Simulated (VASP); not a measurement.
# BeZn2Se3 (P3m1) in VASP: single point with PBE

Aim: the single point of BeZn2Se3 with PBE.

Program: VASP 6.6.1. These are calculated values, not measurements. Logs are shortened: lines on timing, memory, paths and dates and some standing lists are left out, and cuts for length are marked.

### Step 1. The cell of the first run

Symmetry: P3m1, No. 156, trigonal system. The conventional cell has a = 3.925 Å, b = 3.925 Å, c = 9.655 Å, α = 90.00°, β = 90.00°, γ = 120.00°. Within 2.9 Å of Be (site symmetry 3m) lie 4 Se at 2.23 to 2.36 Å. Zn (site symmetry 3m) has 4 Se at 2.44 to 2.47 Å within 3.2 Å. Zn (site symmetry 3m) has 4 Se at 2.44 to 2.46 Å within 3.2 Å. Se (site symmetry 3m) has 4 Zn at 2.44 to 2.46 Å within 3.2 Å. Se (site symmetry 3m) has 1 Be at 2.23 Å and 3 Zn at 2.44 Å within 2.9 Å. Within 3.1 Å of Se (site symmetry 3m) lie 3 Be at 2.36 Å and 1 Zn at 2.47 Å.

### Step 2. Single point, PBE, collinear spin

Contents of INCAR:

```
  PREC = Accurate
  ENCUT = 600
  EDIFF = 1E-6
  ISMEAR = 0
  SIGMA = 0.02
  LREAL = False
  LASPH = True
  NELM = 200
  ALGO = Normal
  ISIF = 2
  LWAVE = False
  LCHARG = True
  ISPIN = 2
  MAGMOM = 0.2 0.2 0.2 0.2 0.2 0.2
  LORBIT = 11
  GGA = PE
  LELF = True
  LVHAR = True
  NBANDS = 35
  GGA_COMPAT = False
```

Contents of KPOINTS:

```
Automatic mesh
0
Gamma
  12 12 4
```

Contents of POSCAR:

```
BeZn2Se3
1.0
    3.9245382981      0.0000000000      0.0000000000
   -1.9622691491      3.3987498643      0.0000000000
    0.0000000000      0.0000000000      9.6545337845
Be Zn Se
1 2 3
Direct
    0.6666666667      0.3333333333      0.3346756242
    0.0000000000      0.0000000000      0.0095152346
    0.3333333333      0.6666666667      0.6596688621
    0.3333333333      0.6666666667      0.9146968635
    0.6666666667      0.3333333333      0.5656185104
    0.0000000000      0.0000000000      0.2658249052
```

Potentials or basis: VASP PAW PBE potentials, release 64 (Be, Zn, Se).

Command:

```sh
$ cat potpaw_PBE.64/Be/POTCAR potpaw_PBE.64/Zn/POTCAR potpaw_PBE.64/Se/POTCAR > POTCAR
$ mpirun -np 1 vasp_std > vasp.out
```

OUTCAR:

```text
PREC = Accurate
   ENCUT = 600
   EDIFF = 1E-6
   ISMEAR = 0
   LREAL = False
   LASPH = True
   NELM = 200
   ISIF = 2
   ISPIN = 2
   LORBIT = 11
   GGA = PE

 ion  position               nearest neighbor table
   1  0.667  0.333  0.335-   5 2.23   6 2.36   6 2.36   6 2.36
   2  0.000  0.000  0.010-   4 2.44   4 2.44   4 2.44   6 2.47
   3  0.333  0.667  0.660-   5 2.44   5 2.44   5 2.44   4 2.46
   4  0.333  0.667  0.915-   2 2.44   2 2.44   2 2.44   3 2.46
   5  0.667  0.333  0.566-   1 2.23   3 2.44   3 2.44   3 2.44
   6  0.000  0.000  0.266-   1 2.36   1 2.36   1 2.36   2 2.47

  LATTYP: Found a hexagonal cell.
 ALAT       =     3.9245382981
 C/A-ratio  =     2.4600432079

  Lattice vectors:

 A1 = (   3.9245382981,   0.0000000000,   0.0000000000)
 A2 = (  -1.9622691491,   3.3987498643,   0.0000000000)
 A3 = (   0.0000000000,   0.0000000000,   9.6545337845)

Analysis of symmetry for initial positions (statically):
=====================================================================
 Subroutine PRICEL returns:
 Original cell was already a primitive cell.

 Routine SETGRP: Setting up the symmetry group for a
 hexagonal supercell.

 Subroutine GETGRP returns: Found  6 space group operations
 (whereof  6 operations were pure point group operations)
 out of a pool of 24 trial point group operations.

The static configuration has the point symmetry C_3v.

Analysis of symmetry for dynamics (positions and initial velocities):
=====================================================================
 Subroutine PRICEL returns:
 Original cell was already a primitive cell.

 Routine SETGRP: Setting up the symmetry group for a
 hexagonal supercell.

 Subroutine GETGRP returns: Found  6 space group operations
 (whereof  6 operations were pure point group operations)
 out of a pool of 24 trial point group operations.

The dynamic configuration has the point symmetry C_3v.

Analysis of structural, dynamic, and magnetic symmetry:
=====================================================================
 Subroutine PRICEL returns:
 Original cell was already a primitive cell.

 Routine SETGRP: Setting up the symmetry group for a
 hexagonal supercell.

 Subroutine GETGRP returns: Found  6 space group operations
 (whereof  6 operations were pure point group operations)
 out of a pool of 24 trial point group operations.

The overall configuration has the point symmetry C_3v.

 Subroutine INISYM returns: Found  6 space group operations
 (whereof  6 operations are pure point group operations),
 and found     1 'primitive' translations

----------------------------------------------------------------------------------------

                                     Primitive cell

  volume of cell :     128.7772

  direct lattice vectors                    reciprocal lattice vectors
     3.924538298  0.000000000  0.000000000     0.254807043  0.147112915  0.000000000
    -1.962269149  3.398749864  0.000000000     0.000000000  0.294225830  0.000000000
     0.000000000  0.000000000  9.654533784     0.000000000  0.000000000  0.103578280

  length of vectors
     3.924538298  3.924538298  9.654533784     0.294225830  0.294225830  0.103578280

  position of ions in fractional coordinates (direct lattice)
     0.666666667  0.333333333  0.334675624
     0.000000000  0.000000000  0.009515235
     0.333333333  0.666666667  0.659668862
     0.333333333  0.666666667  0.914696863
     0.666666667  0.333333333  0.565618510
     0.000000000  0.000000000  0.265824905

  ion indices of the primitive-cell ions
   primitive index   ion index
                 1           1
                 2           2
                 3           3
                 4           4
                 5           5
                 6           6

----------------------------------------------------------------------------------------

 KPOINTS: Automatic mesh

Automatic generation of k-mesh.
 Grid dimensions read from file:
 generate k-points for:   12   12    4

 Generating k-lattice:

[... 23 lines left out ...]
  0.416667 -0.000000  0.000000      6.000000
[... 16 lines left out ...]
  0.166667 -0.000000  0.250000      6.000000
  0.000000  0.166667  0.250000      6.000000
 [... further k-points ...]
   k-points           NKPTS =     69   k-points in BZ     NKDIM =     69   number of bands    NBANDS=     35
   number of dos      NEDOS =    301   number of ions     NIONS =      6
   total plane-waves  NPLWV =  81920
   dimension x,y,z NGX =    32 NGY =   32 NGZ =   80
   dimension x,y,z NGXF=    64 NGYF=   64 NGZF=  160
   ions per type =               1   2   3
   NGX,Y,Z   is equivalent  to a cutoff of  13.56, 13.56, 13.78 a.u.
   NGXF,Y,Z  is equivalent  to a cutoff of  27.11, 27.11, 27.55 a.u.
 SYSTEM =  unknown system
   PREC   = accura    normal or accurate (medium, high low for compatibility)
   ISTART =      0    job   : 0-new  1-cont  2-samecut
   ICHARG =      2    charge: 1-file 2-atom 10-const
   ISPIN  =      2    spin polarized calculation?
   LNONCOLLINEAR =      F non collinear calculations
   LSORBIT =      F    spin-orbit coupling
   LASPH  =      T    aspherical Exc in radial PAW
   ENCUT  =  600.0 eV  44.10 Ry    6.64 a.u.   7.84  7.84 19.28*2*pi/ulx,y,z
   NELM   =    200;   NELMIN=  2; NELMDL= -5     # of ELM steps
   EDIFF  = 0.1E-05   stopping-criterion for ELM
   LREAL  =      F    real-space projection
   EDIFFG = 0.1E-04   stopping-criterion for IOM
   NSW    =      0    number of steps for IOM
   IBRION =     -1    ionic relax: 0-MD 1-quasi-New 2-CG
   NFREE  =      0    steps in history (QN), initial steepest desc. (CG)
   ISIF   =      2    stress and relaxation
   ISYM   =      2    0-nonsym 1-usesym 2-fastsym
   POTIM  = 0.5000    time-step for ionic-motion
   TEBEG  =    0.0;   TEEND  =   0.0 temperature during run
   PSTRESS=    0.0 pullay stress
   NELECT =      44.0000    total number of electrons
   NUPDOWN=      -1.0000    fix difference up-down
   EMIN   =  10.00;   EMAX   =-10.00  energy-range for DOS
   EFERMI =   0.00;   METHOD = LEGACY
   ISMEAR =     0;   SIGMA  =   0.02  broadening in eV -4-tet -1-fermi 0-gaus
   EFERMI_NEDOS =   21; number of points for ismear=-14 and -15
   IALGO  =     38    algorithm
   IMIX   =      4    mixing-type and parameters
     AMIX     =   0.40;   BMIX     =  1.00
     AMIX_MAG =   1.60;   BMIX_MAG =  1.00
  volume/ion in A,a.u.               =      21.46       144.84
  Fermi-wavevector in a.u.,A,eV,Ry     =   1.144492  2.162776 17.821748  1.309862
  Thomas-Fermi vector in A             =   2.281184
   LORBIT       =     11    0 simple, 1 ext, 2 COOP (PROOUT), +10 PAW based schemes
   GGA     = PE    functional components
   LHFCALC =     F    Hartree Fock is set to
   AEXX    =    0.0000 exact exchange contribution
   IVDW    =     0    specifies the selected vdW correction
   LEPSILON=     F    determine dielectric tensor
   LRPA    =     F    only Hartree local field effects (RPA)
 spin polarized calculation
 Gauss-broadening in eV      SIGMA  =   0.02
  energy-cutoff  :      600.00
  volume of cell :      128.78
 maximum number of plane-waves:      4340
   NGX = 15   NGY = 15   NGZ = 39

 number of electron      44.0000014 magnetization      -0.0001128

 number of electron      44.0000014 magnetization       0.0000097

 Free energy of the ion-electron system (eV)
  ---------------------------------------------------
  ext. energy  EPLUGINS =         0.00000000
  ---------------------------------------------------
  free energy    TOTEN  =       -20.67657777 eV

  energy without entropy =      -20.67657777  energy(sigma->0) =      -20.67657777

 E-fermi :   2.1038     XC(G=0):  -9.2380

 val. band max:        1.9952975757   @ k =   0.0000   0.0000   0.0000
 cond. band min:       3.7509733343   @ k =   0.0000   0.0000   0.0000
 fundamental gap:      1.7556757586
 Fermi energy:         2.1037767294

 spin component 1

 k-point     1 :       0.0000    0.0000    0.0000
  band No.  band energies     occupation
      1     -11.3958      1.00000
      2     -10.8297      1.00000
      3     -10.6129      1.00000
      4      -4.5640      1.00000
      5      -4.5640      1.00000
      6      -4.5561      1.00000
[... 877 lines left out ...]
     33       9.4180      0.00000
     34       9.9927      0.00000

 [... further k-points ...]

 spin component 2

 k-point     1 :       0.0000    0.0000    0.0000
  band No.  band energies     occupation
      1     -11.3958      1.00000
      2     -10.8297      1.00000
      3     -10.6129      1.00000
      4      -4.5640      1.00000
      5      -4.5640      1.00000
      6      -4.5561      1.00000
[... 877 lines left out ...]
     33       9.4180      0.00000
     34       9.9927      0.00000

 [... further k-points ...]

 [bands above 34 left out]

------------------------ aborting loop because EDIFF is reached ----------------------------------------

  FORCE on cell =-STRESS in cart. coord.  units (eV):
  Direction    XX          YY          ZZ          XY          YZ          ZX
  --------------------------------------------------------------------------------------
  -------------------------------------------------------------------------------------
  Total        0.1578291      0.1578291      0.1322647     -0.0000000      0.0000000     -0.0000000
  in kB        1.9636246      1.9636246      1.6455661     -0.0000000      0.0000000     -0.0000000
  external PRESSURE =       1.8576051 kB  Pullay stress =       0.0000000 kB

 VOLUME and BASIS-vectors are now :
 -----------------------------------------------------------------------------
  energy-cutoff  :      600.00
  volume of cell :      128.78
      direct lattice vectors                 reciprocal lattice vectors
     3.924538298  0.000000000  0.000000000     0.254807043  0.147112915  0.000000000
    -1.962269149  3.398749864  0.000000000     0.000000000  0.294225830  0.000000000
     0.000000000  0.000000000  9.654533784     0.000000000  0.000000000  0.103578280

 POSITION                                       TOTAL-FORCE (eV/Angst)
 -----------------------------------------------------------------------------------
      1.96227      1.13292      3.23114         0.000000      0.000000     -0.006398
      0.00000      0.00000      0.09187         0.000000      0.000000      0.009265
     -0.00000      2.26583      6.36880        -0.000000     -0.000000      0.007352
     -0.00000      2.26583      8.83097        -0.000000      0.000000     -0.007070
      1.96227      1.13292      5.46078         0.000000      0.000000     -0.014671
      0.00000      0.00000      2.56642         0.000000      0.000000      0.011522
 -----------------------------------------------------------------------------------
    total drift:                                0.000002     -0.000001     -0.000117

  FREE ENERGIE OF THE ION-ELECTRON SYSTEM (eV)
  ---------------------------------------------------
  free  energy   TOTEN  =       -20.6765777735 eV

  energy  without entropy=      -20.6765777735  energy(sigma->0) =      -20.67657777

 total charge

# of ion       s       p       d       tot
------------------------------------------
    1        0.349   0.498   0.000   0.847
    2        0.536   0.453   9.786  10.776
    3        0.536   0.456   9.786  10.778
    4        1.436   2.435   0.031   3.902
    5        1.434   2.459   0.032   3.925
    6        1.430   2.422   0.023   3.875
--------------------------------------------------
tot          5.721   8.724  19.658  34.103

 magnetization (x)

# of ion       s       p       d       tot
------------------------------------------
    1        0.000  -0.000   0.000  -0.000
    2       -0.000  -0.000   0.000  -0.000
    3        0.000  -0.000   0.000   0.000
    4        0.000  -0.000   0.000  -0.000
    5        0.000  -0.000   0.000   0.000
    6        0.000   0.000   0.000   0.000
--------------------------------------------------
tot          0.000  -0.000   0.000  -0.000
```

Run time: 24 min. Hardware: 1 thread of Intel Xeon 8259CL, shared host; peak memory 0.73 GiB.

Results:

| Item | Value |
| --- | --- |
| Free energy | -20.6766 eV |
| Pressure | 0.2 GPa |
| Largest force | 0.015 eV/Å |
| Band gap on the k mesh | 1.76 eV |
| Net moment | 0.00 μB per cell |
| Valence electrons inside the program's atomic spheres | Be 0.85; Zn 10.78; Se 3.90, 3.92, 3.88 |

Forces on the atoms (eV/Å):
```
Be   0.000  0.000 -0.006
Zn   0.000  0.000  0.009
Zn   0.000  0.000  0.007
Se   0.000  0.000 -0.007
Se   0.000  0.000 -0.015
Se   0.000  0.000  0.012
```

A k mesh can miss the band edges.
